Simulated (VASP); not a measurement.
# RbLa2MoSe4 (P1) in VASP: further runs, part 2 of 2

VASP 6.6.1. The steps go on from the part before.

### Step 3. Single point, PBE

INCAR reads:

```
PREC = Accurate
ENCUT = 520
EDIFF = 1E-6
ISMEAR = -1
SIGMA = 0.1
LREAL = False
LASPH = True
NELM = 100
ALGO = Normal
ISIF = 2
LWAVE = False
LCHARG = False
GGA = PE
NBANDS = 44
```

KPOINTS reads:

```
regular mesh
0
Gamma
  2 4 2
```

POSCAR reads:

```
RbLa2MoSe4
1.0
    6.2970800000      3.6644000000     -0.0970640000
   -2.1179950000      3.6972550000      0.0185580000
    1.9959190000      1.2001600000      7.6835270000
Se La Rb Mo
4 2 1 1
Direct
    0.2638510776      0.5279779084      0.6756167092
    0.7322896299      0.0266166246      0.7281049457
    0.2551436377      0.0491162713      0.3086724056
    0.7290960657      0.4881292592      0.2662678582
    0.9933234686      0.5158579094      0.4819334478
    0.4939085372      0.9676558728      0.5084739054
    0.9865231987      0.0007879195      0.9944292856
    0.5224901432      0.4728480153      0.9887793548
```

Potentials or basis: VASP PAW PBE potentials, release 64 (Se, La, Rb_sv, Mo_sv).

Started as:

```
$ cat potpaw_PBE.64/Se/POTCAR potpaw_PBE.64/La/POTCAR potpaw_PBE.64/Rb_sv/POTCAR potpaw_PBE.64/Mo_sv/POTCAR > POTCAR
$ mpirun -np 1 vasp_std > vasp.out
```

OUTCAR:

```text
PREC = Accurate
   ENCUT = 520
   EDIFF = 1E-6
   ISMEAR = -1
   LREAL = False
   LASPH = True
   NELM = 100
   ISIF = 2
   GGA = PE

 ion  position               nearest neighbor table
   1  0.264  0.528  0.676-   6 2.62   5 2.83   6 3.01   7 3.45   7 3.57
   2  0.732  0.027  0.728-   6 2.81   8 2.93   5 3.12   7 3.19   5 3.20
   3  0.255  0.049  0.309-   6 2.69   5 2.84   5 3.04   7 3.60
   4  0.729  0.488  0.266-   5 2.93   6 3.01   8 3.02   6 3.12   7 3.22   7 3.28
   5  0.993  0.516  0.482-   1 2.83   3 2.84   4 2.93   3 3.04   2 3.12   2 3.20   7 4.42   7 4.52
                             7 4.61   7 4.63
   6  0.494  0.968  0.508-   1 2.62   3 2.69   2 2.81   1 3.01   4 3.01   4 3.12   7 4.57   7 4.66

   7  0.987  0.001  0.994-   2 3.19   4 3.22   4 3.28   1 3.45   1 3.57   3 3.60   8 3.93   8 4.08
                             8 4.39   5 4.42   8 4.48   5 4.52   6 4.57   5 4.61   5 4.63   6 4.66
   8  0.522  0.473  0.989-   2 2.93   4 3.02   7 3.93   7 4.08   7 4.39   7 4.48

  LATTYP: Found a triclinic cell.
 ALAT       =     8.4159334095
 B/A-ratio  =     0.5062990353
 C/A-ratio  =     1.0961958674
 COS(alpha) =     0.0036455634
 COS(beta)  =     0.4767210511
 COS(gamma) =     0.5004642534

  Lattice vectors:

 A1 = (   8.4150750000,  -0.0328550000,  -0.1156220000)
 A2 = (   2.1179950000,  -3.6972550000,  -0.0185580000)
 A3 = (   4.3011610000,   2.4642400000,  -7.7805910000)

Analysis of symmetry for initial positions (statically):
=====================================================================
 Subroutine PRICEL returns:
 Original cell was already a primitive cell.

 Routine SETGRP: Setting up the symmetry group for a
 triclinic supercell.

 Subroutine GETGRP returns: Found  1 space group operations
 (whereof  1 operations were pure point group operations)
 out of a pool of  2 trial point group operations.

The static configuration has the point symmetry C_1 .

Analysis of symmetry for dynamics (positions and initial velocities):
=====================================================================
 Subroutine PRICEL returns:
 Original cell was already a primitive cell.
[... 132 lines left out ...]
   GGA     = PE    functional components
   LHFCALC =     F    Hartree Fock is set to
   AEXX    =    0.0000 exact exchange contribution
   IVDW    =     0    specifies the selected vdW correction
   LEPSILON=     F    determine dielectric tensor
   LRPA    =     F    only Hartree local field effects (RPA)
 non-spin polarized calculation
  energy-cutoff  :      520.00
  volume of cell :      239.48
 maximum number of plane-waves:      6476
   NGX = 27   NGY = 15   NGZ = 29

 number of electron      69.0000003 magnetization

 Free energy of the ion-electron system (eV)
  ---------------------------------------------------
  ext. energy  EPLUGINS =         0.00000000
  ---------------------------------------------------
  free energy    TOTEN  =       -41.53544348 eV

  energy without entropy =      -41.27539147  energy(sigma->0) =      -41.40541747

 E-fermi :   4.9877     XC(G=0):  -9.1296

 val. band max:        4.9785209785   @ k =   0.0000   0.0000   0.0000
 cond. band min:       4.9915535805   @ k =  -0.0000   0.0000   0.5000
 fundamental gap:      0.0130326020
 Fermi energy:         4.9877079759

 k-point     1 :       0.0000    0.0000    0.0000
  band No.  band energies     occupation
      1     -56.0695      2.00000
      2     -30.2599      2.00000
      3     -30.1541      2.00000
      4     -30.0109      2.00000
      5     -28.1599      2.00000
      6     -27.4683      2.00000
[... 553 lines left out ...]
     43       6.7554      0.00000
     44       6.7940      0.00000

------------------------ aborting loop because EDIFF is reached ----------------------------------------

  FORCE on cell =-STRESS in cart. coord.  units (eV):
  Direction    XX          YY          ZZ          XY          YZ          ZX
  --------------------------------------------------------------------------------------
  -------------------------------------------------------------------------------------
  Total        6.9958986      5.5213966     -2.0156268      3.4597774      0.6877961      3.1520981
  in kB       46.8044136     36.9396044    -13.4850768     23.1468266      4.6015377     21.0883707
  external PRESSURE =      23.4196471 kB  Pullay stress =       0.0000000 kB

 VOLUME and BASIS-vectors are now :
 -----------------------------------------------------------------------------
  energy-cutoff  :      520.00
  volume of cell :      239.48
      direct lattice vectors                 reciprocal lattice vectors
     6.297080000  3.664400000 -0.097064000     0.118531045  0.068109178 -0.041428926
    -2.117995000  3.697255000  0.018558000    -0.118056358  0.202846735 -0.001017451
     1.995919000  1.200160000  7.683527000     0.001782513  0.000370470  0.129627660

 POSITION                                       TOTAL-FORCE (eV/Angst)
 -----------------------------------------------------------------------------------
      1.89171      3.72977      5.17531         0.501320     -1.609868      2.297017
      6.00815      3.65565      5.52383         0.365368      0.395119      1.691311
      2.11872      1.48700      2.34784        -1.243225     -0.927216     -2.358937
      4.08877      4.79600      1.98417        -0.573058     -0.314552     -0.689491
      6.12435      6.12559      3.61611        -0.509151      0.073008      0.266514
      2.07556      5.99780      3.87689         0.441565      1.900843     -0.797001
      8.19535      4.81140      7.54498         0.424713      0.239524     -0.091973
      4.26220      4.84955      7.55537         0.592467      0.243143     -0.317440
 -----------------------------------------------------------------------------------
    total drift:                                0.001462     -0.000058     -0.001285

  FREE ENERGIE OF THE ION-ELECTRON SYSTEM (eV)
  ---------------------------------------------------
  free  energy   TOTEN  =       -41.5354434759 eV

  energy  without entropy=      -41.2753914696  energy(sigma->0) =      -41.40541747
```

stdout:

```text
POSCAR found type information on POSCAR SeLaRbMo
 POSCAR found :  4 types and       8 ions
 scaLAPACK will be used
 LDA part: xc-table for (Slater+PW92), standard interpolation
 POSCAR, INCAR and KPOINTS ok, starting setup
 FFT: planning ... GRIDC
 FFT: planning ... GRID_SOFT
 FFT: planning ... GRID
 WAVECAR not read
 entering main loop
```

Run time: 2.4 min. Hardware: 1 thread of Intel Xeon 6975P-C (Granite Rapids), shared host; peak memory 0.39 GiB.

Results:

```
Free energy            : -41.5354 eV
Pressure               : 2.3 GPa
Largest force          : 2.849 eV/Å
Band gap on the k mesh : zero (an odd number of electrons rules out a gap without spin polarisation)
```

Forces in eV/Å, atoms in the order of the input:
```
Se   0.501 -1.610  2.297
Se   0.365  0.395  1.691
Se  -1.243 -0.927 -2.359
Se  -0.573 -0.315 -0.689
La  -0.509  0.073  0.267
La   0.442  1.901 -0.797
Rb   0.425  0.240 -0.092
Mo   0.592  0.243 -0.317
```

Caveat: the k points lie up to 0.45 Å⁻¹ apart, too coarse for converged energies and pressures of a metal; spin-orbit coupling is left out, which moves the levels of the heavy elements; forces of over 1 eV/Å act on the atoms, so gaps and moduli don't describe the material at rest.

The gap in the log of VASP goes by the Fermi energy; the results here count the filled bands.